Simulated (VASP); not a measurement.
# Al2Au (Fm-3m) in VASP: a series of runs

Runs on Al2Au. Level: LDA. Tasks: single point.

All numbers are computed with VASP 6.6.1; they aren't measurements. Logs are shortened: lines on timing, memory, paths and dates and some standing lists are left out, and cuts for length are marked.

## Step 1: The cell of the first run

It takes space group Fm-3m (No. 225, cubic). Conventional cell: a = 6.072 Å, b = 6.072 Å, c = 6.072 Å, α = 90.00°, β = 90.00°, γ = 90.00°. Within 3.5 Å of Al (site symmetry -43m) lie 4 Au at 2.63 Å and 6 Al at 3.04 Å. Au (site symmetry m-3m) has 8 Al at 2.63 Å within 3.5 Å.

## Step 2: Single point, LDA (18.66 Å³/atom)

Input file INCAR:

```
  PREC = Accurate
  ENCUT = 500
  EDIFF = 1E-6
  ISMEAR = 0
  SIGMA = 0.1
  LREAL = False
  LASPH = True
  NELM = 120
  ALGO = Normal
  ISIF = 2
  LWAVE = False
  LCHARG = False
  GGA = CA
  NBANDS = 16
  GGA_COMPAT = False
```

Input file KPOINTS:

```
Automatic mesh
0
Gamma
  12 12 12
```

Input file POSCAR:

```
Al2Au
1.0
    0.0000000000      3.0361979057      3.0361979057
    3.0361979057      0.0000000000      3.0361979057
    3.0361979057      3.0361979057      0.0000000000
Al Au
2 1
Direct
    0.2500000000      0.2500000000      0.2500000000
    0.7500000000      0.7500000000      0.7500000000
    0.0000000000      0.0000000000      0.0000000000
```

Potentials or basis: VASP PAW LDA potentials, release 64 (Al, Au).

The run is started by

```sh
cat potpaw_LDA.64/Al/POTCAR potpaw_LDA.64/Au/POTCAR > POTCAR
mpirun -np 1 vasp_std > vasp.out
```

OUTCAR:

```text
PREC = Accurate
   ENCUT = 500
   EDIFF = 1E-6
   ISMEAR = 0
   LREAL = False
   LASPH = True
   NELM = 120
   ISIF = 2
   GGA = CA

 ion  position               nearest neighbor table
   1  0.250  0.250  0.250-   3 2.63   3 2.63   3 2.63   3 2.63   2 3.04   2 3.04   2 3.04   2 3.04
                             2 3.04   2 3.04
   2  0.750  0.750  0.750-   3 2.63   3 2.63   3 2.63   3 2.63   1 3.04   1 3.04   1 3.04   1 3.04
                             1 3.04   1 3.04
   3  0.000  0.000  0.000-   2 2.63   2 2.63   2 2.63   1 2.63   2 2.63   1 2.63   1 2.63   1 2.63

  LATTYP: Found a face centered cubic cell.
 ALAT       =     6.0723958114

  Lattice vectors:

 A1 = (   0.0000000000,   3.0361979057,   3.0361979057)
 A2 = (   3.0361979057,   0.0000000000,   3.0361979057)
 A3 = (   3.0361979057,   3.0361979057,   0.0000000000)

Analysis of symmetry for initial positions (statically):
=====================================================================
 Subroutine PRICEL returns:
 Original cell was already a primitive cell.

 Routine SETGRP: Setting up the symmetry group for a
 face centered cubic supercell.

 Subroutine GETGRP returns: Found 48 space group operations
 (whereof 48 operations were pure point group operations)
 out of a pool of 48 trial point group operations.

The static configuration has the point symmetry O_h .

Analysis of symmetry for dynamics (positions and initial velocities):
=====================================================================
 Subroutine PRICEL returns:
 Original cell was already a primitive cell.

 Routine SETGRP: Setting up the symmetry group for a
 face centered cubic supercell.

 Subroutine GETGRP returns: Found 48 space group operations
 (whereof 48 operations were pure point group operations)
 out of a pool of 48 trial point group operations.

The dynamic configuration has the point symmetry O_h .

 Subroutine INISYM returns: Found 48 space group operations
 (whereof 48 operations are pure point group operations),
 and found     1 'primitive' translations

----------------------------------------------------------------------------------------

                                     Primitive cell

  volume of cell :      55.9784

  direct lattice vectors                    reciprocal lattice vectors
     0.000000000  3.036197906  3.036197906    -0.164679647  0.164679647  0.164679647
     3.036197906  0.000000000  3.036197906     0.164679647 -0.164679647  0.164679647
     3.036197906  3.036197906  0.000000000     0.164679647  0.164679647 -0.164679647

  length of vectors
     4.293832256  4.293832256  4.293832256     0.285233516  0.285233516  0.285233516

  position of ions in fractional coordinates (direct lattice)
     0.250000000  0.250000000  0.250000000
     0.750000000  0.750000000  0.750000000
     0.000000000  0.000000000  0.000000000

  ion indices of the primitive-cell ions
   primitive index   ion index
                 1           1
                 2           2
                 3           3

----------------------------------------------------------------------------------------

 KPOINTS: Automatic mesh

Automatic generation of k-mesh.
 Grid dimensions read from file:
 generate k-points for:   12   12   12

 Generating k-lattice:

  Cartesian coordinates                     Fractional coordinates (reciprocal lattice)
    -0.013723304  0.013723304  0.013723304     0.083333333  0.000000000  0.000000000
     0.013723304 -0.013723304  0.013723304     0.000000000  0.083333333  0.000000000
     0.013723304  0.013723304 -0.013723304     0.000000000  0.000000000  0.083333333

  Length of vectors
     0.023769460  0.023769460  0.023769460

  Shift w.r.t. Gamma in fractional coordinates (k-lattice)
     0.000000000  0.000000000  0.000000000

 Subroutine IBZKPT returns following result:
 ===========================================

 Found     72 irreducible k-points:

 Following reciprocal coordinates:
            Coordinates               Weight
  0.000000  0.000000  0.000000      1.000000
  0.083333  0.000000  0.000000      8.000000
  0.166667  0.000000  0.000000      8.000000
  0.250000  0.000000  0.000000      8.000000
  0.333333  0.000000  0.000000      8.000000
  0.416667  0.000000  0.000000      8.000000
[... 16 lines left out ...]
  0.500000  0.166667  0.000000     24.000000
 -0.416667  0.166667  0.000000     24.000000
 [... further k-points ...]
   k-points           NKPTS =     72   k-points in BZ     NKDIM =     72   number of bands    NBANDS=     16
   number of dos      NEDOS =    301   number of ions     NIONS =      3
   total plane-waves  NPLWV =  32768
   dimension x,y,z NGX =    32 NGY =   32 NGZ =   32
   dimension x,y,z NGXF=    64 NGYF=   64 NGZF=   64
   ions per type =               2   1
   NGX,Y,Z   is equivalent  to a cutoff of  12.39, 12.39, 12.39 a.u.
   NGXF,Y,Z  is equivalent  to a cutoff of  24.78, 24.78, 24.78 a.u.
 SYSTEM =  unknown system
   PREC   = accura    normal or accurate (medium, high low for compatibility)
   ISTART =      0    job   : 0-new  1-cont  2-samecut
   ICHARG =      2    charge: 1-file 2-atom 10-const
   ISPIN  =      1    spin polarized calculation?
   LNONCOLLINEAR =      F non collinear calculations
   LSORBIT =      F    spin-orbit coupling
   LASPH  =      T    aspherical Exc in radial PAW
   ENCUT  =  500.0 eV  36.75 Ry    6.06 a.u.   7.83  7.83  7.83*2*pi/ulx,y,z
   NELM   =    120;   NELMIN=  2; NELMDL= -5     # of ELM steps
   EDIFF  = 0.1E-05   stopping-criterion for ELM
   LREAL  =      F    real-space projection
   EDIFFG = 0.1E-04   stopping-criterion for IOM
   NSW    =      0    number of steps for IOM
   IBRION =     -1    ionic relax: 0-MD 1-quasi-New 2-CG
   NFREE  =      0    steps in history (QN), initial steepest desc. (CG)
   ISIF   =      2    stress and relaxation
   ISYM   =      2    0-nonsym 1-usesym 2-fastsym
   POTIM  = 0.5000    time-step for ionic-motion
   TEBEG  =    0.0;   TEEND  =   0.0 temperature during run
   PSTRESS=    0.0 pullay stress
   NELECT =      17.0000    total number of electrons
   NUPDOWN=      -1.0000    fix difference up-down
   EMIN   =  10.00;   EMAX   =-10.00  energy-range for DOS
   EFERMI =   0.00;   METHOD = LEGACY
   ISMEAR =     0;   SIGMA  =   0.10  broadening in eV -4-tet -1-fermi 0-gaus
   EFERMI_NEDOS =   21; number of points for ismear=-14 and -15
   IALGO  =     38    algorithm
   IMIX   =      4    mixing-type and parameters
     AMIX     =   0.40;   BMIX     =  1.00
     AMIX_MAG =   1.60;   BMIX_MAG =  1.00
  volume/ion in A,a.u.               =      18.66       125.92
  Fermi-wavevector in a.u.,A,eV,Ry     =   1.100401  2.079457 16.475061  1.210883
  Thomas-Fermi vector in A             =   2.236812
   LORBIT       =      0    0 simple, 1 ext, 2 COOP (PROOUT), +10 PAW based schemes
   GGA     = CA    functional components
   LHFCALC =     F    Hartree Fock is set to
   AEXX    =    0.0000 exact exchange contribution
   IVDW    =     0    specifies the selected vdW correction
   LEPSILON=     F    determine dielectric tensor
   LRPA    =     F    only Hartree local field effects (RPA)
 non-spin polarized calculation
 Gauss-broadening in eV      SIGMA  =   0.10
  energy-cutoff  :      500.00
  volume of cell :       55.98
 maximum number of plane-waves:      1435
   NGX = 15   NGY = 15   NGZ = 15

 number of electron      17.0000002 magnetization

 Free energy of the ion-electron system (eV)
  ---------------------------------------------------
  ext. energy  EPLUGINS =         0.00000000
  ---------------------------------------------------
  free energy    TOTEN  =       -14.23233630 eV

  energy without entropy =      -14.22771848  energy(sigma->0) =      -14.23002739

 E-fermi :   7.1934     XC(G=0): -10.5607

 val. band max:        7.1790162921   @ k =   0.5000   0.1667   0.0833
 cond. band min:       7.2000925900   @ k =  -0.2500   0.0833   0.0000
 fundamental gap:      0.0210762979
 Fermi energy:         7.1933536447

 k-point     1 :       0.0000    0.0000    0.0000
  band No.  band energies     occupation
      1      -3.1003      2.00000
      2       0.7562      2.00000
      3       0.7562      2.00000
      4       0.7562      2.00000
      5       1.6836      2.00000
      6       1.6836      2.00000
[... 8 lines left out ...]
     15      12.7811      0.00000
     16      12.7811      0.00000

 k-point     2 :       0.0833    0.0000    0.0000
  band No.  band energies     occupation
      1      -3.0117      2.00000
      2       0.7254      2.00000
      3       0.7783      2.00000
      4       0.7783      2.00000
      5       1.6787      2.00000
      6       1.6787      2.00000
[... 8 lines left out ...]
     15      12.5695      0.00000
     16      12.5997      0.00000

 k-point     3 :       0.1667    0.0000    0.0000
  band No.  band energies     occupation
      1      -2.7507      2.00000
      2       0.6476      2.00000
      3       0.8360      2.00000
      4       0.8360      2.00000
      5       1.6717      2.00000
      6       1.6717      2.00000
[... 8 lines left out ...]
     15      12.5849      0.00000
     16      12.6873      0.00000

 k-point     4 :       0.2500    0.0000    0.0000
  band No.  band energies     occupation
      1      -2.3354      2.00000
      2       0.5631      2.00000
      3       0.9054      2.00000
      4       0.9054      2.00000
      5       1.6804      2.00000
      6       1.6804      2.00000
[... 8 lines left out ...]
     15      13.4041      0.00000
     16      13.4101      0.00000

 k-point     5 :       0.3333    0.0000    0.0000
  band No.  band energies     occupation
      1      -1.8155      2.00000
      2       0.5344      2.00000
      3       0.9586      2.00000
      4       0.9586      2.00000
      5       1.7173      2.00000
      6       1.7173      2.00000
[... 8 lines left out ...]
     15      14.4117      0.00000
     16      14.4117      0.00000

 k-point     6 :       0.4167    0.0000    0.0000
  band No.  band energies     occupation
      1      -1.3237      2.00000
      2       0.6608      2.00000
      3       0.9845      2.00000
      4       0.9845      2.00000
      5       1.7663      2.00000
      6       1.7663      2.00000
[... 8 lines left out ...]
     15      15.3872      0.00000
     16      15.5726      0.00000

 k-point     7 :       0.5000    0.0000    0.0000
  band No.  band energies     occupation
      1      -1.1103      2.00000
      2       0.8871      2.00000
      3       0.9911      2.00000
      4       0.9911      2.00000
      5       1.7894      2.00000
      6       1.7894      2.00000
[... 8 lines left out ...]
     15      15.8882      0.00000
     16      16.6875      0.00000

 k-point     8 :       0.0833    0.0833    0.0000
  band No.  band energies     occupation
      1      -2.9819      2.00000
      2       0.7044      2.00000
      3       0.7917      2.00000
      4       0.7917      2.00000
      5       1.6512      2.00000
      6       1.7016      2.00000
[... 8 lines left out ...]
     15      12.9207      0.00000
     16      12.9207      0.00000

 k-point     9 :       0.1667    0.0833    0.0000
  band No.  band energies     occupation
      1      -2.7772      2.00000
      2       0.6358      2.00000
      3       0.8417      2.00000
      4       0.8442      2.00000
      5       1.6196      2.00000
      6       1.7163      2.00000
[... 8 lines left out ...]
     15      13.0704      0.00000
     16      13.1156      0.00000
[... 172 lines left out ...]
 k-point    19 :       0.1667    0.1667    0.0000
  band No.  band energies     occupation
      1      -2.6288      2.00000
      2       0.5669      2.00000
      3       0.8963      2.00000
      4       0.8963      2.00000
      5       1.5608      2.00000
      6       1.7514      2.00000
[... 8 lines left out ...]
     15      13.7503      0.00000
     16      13.7503      0.00000

 k-point    20 :       0.2500    0.1667    0.0000
  band No.  band energies     occupation
      1      -2.3134      2.00000
      2       0.4785      2.00000
      3       0.9707      2.00000
      4       0.9725      2.00000
      5       1.5175      2.00000
      6       1.7809      2.00000
[... 8 lines left out ...]
     15      14.5699      0.00000
     16      14.6129      0.00000

 k-point    21 :       0.3333    0.1667    0.0000
  band No.  band energies     occupation
      1      -1.8547      2.00000
      2       0.4026      2.00000
      3       1.0298      2.00000
      4       1.0450      2.00000
      5       1.5362      2.00000
      6       1.8095      2.00000
[... 8 lines left out ...]
     15      15.5103      0.00000
     16      15.5400      0.00000

 k-point    22 :       0.4167    0.1667    0.0000
  band No.  band energies     occupation
      1      -1.3199      2.00000
      2       0.3890      2.00000
      3       1.0481      2.00000
      4       1.0934      2.00000
      5       1.6491      2.00000
      6       1.8271      2.00000
[... 8 lines left out ...]
     15      16.2936      0.00000
     16      16.5886      0.00000

 k-point    23 :       0.5000    0.1667    0.0000
  band No.  band energies     occupation
      1      -0.8907      2.00000
      2       0.4989      2.00000
      3       1.0767      2.00000
      4       1.1161      2.00000
      5       1.8067      2.00000
      6       1.8069      2.00000
[... 8 lines left out ...]
     15      16.2001      0.00000
     16      16.8968      0.00000

 k-point    24 :      -0.4167    0.1667    0.0000
  band No.  band energies     occupation
      1      -0.8266      2.00000
      2       0.5595      2.00000
      3       1.1195      2.00000
      4       1.1260      2.00000
      5       1.7180      2.00000
      6       1.7368      2.00000
[... 8 lines left out ...]
     15      15.3066      0.00000
     16      15.7000      0.00000

 [... further k-points ...]
[... 5 lines left out ...]
  --------------------------------------------------------------------------------------
  -------------------------------------------------------------------------------------
  Total       -2.0761551     -2.0761551     -2.0761551      0.0000000      0.0000000      0.0000000
  in kB      -59.4223953    -59.4223953    -59.4223953      0.0000000      0.0000000      0.0000000
  external PRESSURE =     -59.4223953 kB  Pullay stress =       0.0000000 kB

 VOLUME and BASIS-vectors are now :
 -----------------------------------------------------------------------------
  energy-cutoff  :      500.00
  volume of cell :       55.98
      direct lattice vectors                 reciprocal lattice vectors
     0.000000000  3.036197906  3.036197906    -0.164679647  0.164679647  0.164679647
     3.036197906  0.000000000  3.036197906     0.164679647 -0.164679647  0.164679647
     3.036197906  3.036197906  0.000000000     0.164679647  0.164679647 -0.164679647

 POSITION                                       TOTAL-FORCE (eV/Angst)
 -----------------------------------------------------------------------------------
      1.51810      1.51810      1.51810        -0.000000     -0.000000     -0.000000
      4.55430      4.55430      4.55430         0.000000      0.000000      0.000000
      0.00000      0.00000      0.00000        -0.000000     -0.000000     -0.000000
 -----------------------------------------------------------------------------------
    total drift:                                0.000000     -0.000000      0.000000

  FREE ENERGIE OF THE ION-ELECTRON SYSTEM (eV)
  ---------------------------------------------------
  free  energy   TOTEN  =       -14.2323362962 eV

  energy  without entropy=      -14.2277184829  energy(sigma->0) =      -14.23002739
```

It took 36 s on 1 thread of Intel Xeon 8481C, shared host; peak memory 0.19 GiB.

Results:

```
Free energy            : -14.2323 eV
Pressure               : -5.9 GPa
Band gap on the k mesh : zero (an odd number of electrons rules out a gap without spin polarisation)
```

Caveat: the cell stands under tension; spin-orbit coupling is left out, which moves the levels of the heavy elements.

## Step 3: Single point, LDA (17.08 Å³/atom)

This run uses another cell than the first one, of 17.08 Å³/atom.

Input file INCAR:

```
SYSTEM = Al2Au
PREC     = Accurate       ! precision mode
ENCUT    = 500            ! plane-wave cutoff, eV
EDIFF    = 1E-6           ! SCF threshold, eV
ISMEAR   = 0              ! smearing method
SIGMA    = 0.1            ! smearing width, eV
LREAL    = .False.        ! projectors in reciprocal space
LASPH    = .True.         ! aspherical terms in the spheres
NELM     = 120            ! most SCF steps
ALGO     = Normal         ! electronic algorithm
ISIF     = 2              ! what is computed and relaxed
LWAVE    = .False.        ! write WAVECAR
LCHARG   = .False.        ! write CHGCAR
GGA      = CA             ! functional
NBANDS   = 16             ! bands
GGA_COMPAT= .False.
```

Input file KPOINTS:

```
Automatic mesh
0
Gamma
  12 12 12
  0 0 0
```

Input file POSCAR:

```
Al2Au
1.0
    0.0000000000      2.9477141488      2.9477141488
    2.9477141488      0.0000000000      2.9477141488
    2.9477141488      2.9477141488      0.0000000000
Al Au
2 1
Direct
    0.2500000000      0.2500000000      0.2500000000
    0.7500000000      0.7500000000      0.7500000000
    0.0000000000      0.0000000000      0.0000000000
```

Potentials or basis: VASP PAW LDA potentials, release 64 (Al, Au).

The run is started by

```sh
cat potpaw_LDA.64/Al/POTCAR potpaw_LDA.64/Au/POTCAR > POTCAR
mpirun -np 1 vasp_std > vasp.out
```

Wall time 44 s (1 thread of AMD EPYC (Zen 4), shared host); peak memory 0.16 GiB.

It converged, with:

* Free energy: -14.2692 eV
* Pressure: 4.3 GPa
* Band gap on the k mesh: zero (an odd number of electrons rules out a gap without spin polarisation)

Levels at points of the mesh, in eV from the Fermi level:
| k point | band 5 | band 6 | band 7 | band 8 | band 9 | band 10 | band 11 | band 12 | band 13 | band 14 |
| --- | --- | --- | --- | --- | --- | --- | --- | --- | --- | --- |
| (0.00, 0.00, 0.00) | -5.91 | -5.91 | 2.48 | 2.95 | 2.95 | 2.95 | 4.14 | 4.14 | 4.14 | 5.84 |
| (0.50, 0.00, 0.00) | -5.78 | -5.78 | -5.70 | 0.32 | 0.32 | 3.31 | 3.95 | 3.98 | 3.98 | 9.00 |
| (0.50, 0.50, 0.00) | -6.07 | -5.58 | -5.23 | -2.24 | -2.24 | 1.53 | 2.10 | 7.69 | 10.15 | 10.15 |

Caveat: the cell stands under pressure; spin-orbit coupling is left out, which moves the levels of the heavy elements.

The gap in the log of VASP goes by the Fermi energy; the results here count the filled bands.